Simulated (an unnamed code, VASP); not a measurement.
**Al3GaAs4 in VASP and in the unnamed code**

Contents of INCAR:

```
SYSTEM = Al3GaAs4
ALGO = Normal ; EDIFF = 1E-7
EDIFFG = -0.04 ; ENCUT = 600
GGA = PE ; IBRION = 2
ISIF = 3 ; ISMEAR = 0
LASPH = .TRUE. ; LCHARG = .FALSE.
LREAL = .FALSE. ; LWAVE = .FALSE.
NELM = 80 ; NSW = 90
PREC = Accurate ; SIGMA = 0.1
```

The input KPOINTS:

```
k-points
0
G
  4 2 4
  0 0 0
```

File POSCAR:

```
Al3GaAs4
1.0
    3.8458615300      0.0000000000      0.0000000000
    0.0000000000      7.6917230500      0.0000000000
    0.0000000000      0.0000000000      5.4388695300
Al Ga As
3 1 4
Direct
    0.0000000000      0.7500000000      0.0000000000
    0.0000000000      0.2500000000      0.0000000000
    0.5000000000      0.5000000000      0.5000000000
    0.5000000000      0.0000000000      0.5000000000
    0.0000000000      0.0000000000      0.2500000000
    0.5000000000      0.2500000000      0.7500000000
    0.0000000000      0.5000000000      0.2500000000
    0.5000000000      0.7500000000      0.7500000000
```

Input for the unnamed code:

```yaml
crystal:
  lattice:
    - [3.84586153, 0.0, 0.0]
    - [0.0, 7.69172305, 0.0]
    - [0.0, 0.0, 5.43886953]
  atoms:
    - { symbol: Al, position: [0.0, 0.75, 0.0] }
    - { symbol: Al, position: [0.0, 0.25, 0.0] }
    - { symbol: Al, position: [0.5, 0.5, 0.5] }
    - { symbol: Ga, position: [0.5, 0.0, 0.5] }
    - { symbol: As, position: [0.0, 0.0, 0.25] }
    - { symbol: As, position: [0.5, 0.25, 0.75] }
    - { symbol: As, position: [0.0, 0.5, 0.25] }
    - { symbol: As, position: [0.5, 0.75, 0.75] }
basis:
  ecutwfc: 420
kpoints:
  mp_grid: { grid: [4, 2, 4] }
hamiltonian:
  xc: pbe
scf:
  occupations: { method: gaussian, width: 0.1 }
  lower_state_search: "off"
output:
  forces: true
  stress: true
  eigenvalues: true
relax:
  adjacent_minimum: "off"
  f_tol: 0.04
  max_steps: 70
  cell: { stress_tol: 0.4 }
```

Alike in both runs: task relaxation of cell and atoms; functional PBE; k mesh 4 × 2 × 4; occupations gaussian, width 0.1 eV; no spin polarisation.

|  | VASP | unnamed code |
| --- | --- | --- |
| version | VASP 6.6.1 | unnamed code |
| potentials or method | VASP PAW PBE potentials, release 64 (Al, Ga_d, As), cutoff 600 eV | scalar-relativistic, plane waves, PAW |
| valence electrons in the cell | 42 | 82 |

|  | VASP | unnamed code | unnamed code less VASP |
| --- | --- | --- | --- |
| gap on the k mesh at the Fermi level, each at its own relaxed structure (eV) | 1.26 | 1.26 | 0.000 |
| relaxed volume (Å³/atom) | 23.56 | 23.54 | -0.024 |
| relaxed length of the cell vector where the two differ most in proportion (Å) | 5.677 | 5.672 | -0.0048 |

VASP's potentials hold 42 valence electrons a cell and the unnamed code's 82, so a difference there can come from the potentials and not from the codes.

Noted on VASP's run: the volume moved by over 15 %.

Time and hardware:

|  | VASP | unnamed code |
| --- | --- | --- |
| wall time | not given | 66 s |
| run on | 1 core | 1 thread |
| processor | Intel Xeon 6975P-C (Granite Rapids) | Arm Neoverse V2 |
| launch command | `mpirun -np 1 vasp_std > vasp.out` | `dft run input.yaml --threads 1 --pin off --max-ram 2560MiB --backend cpu --events-out ev --progress --plain --runs-dir out` |

Each run was timed once on a shared host, so it is rough. The unnamed code's time covers its whole relaxation, of 5 steps. The unnamed code was a development build.
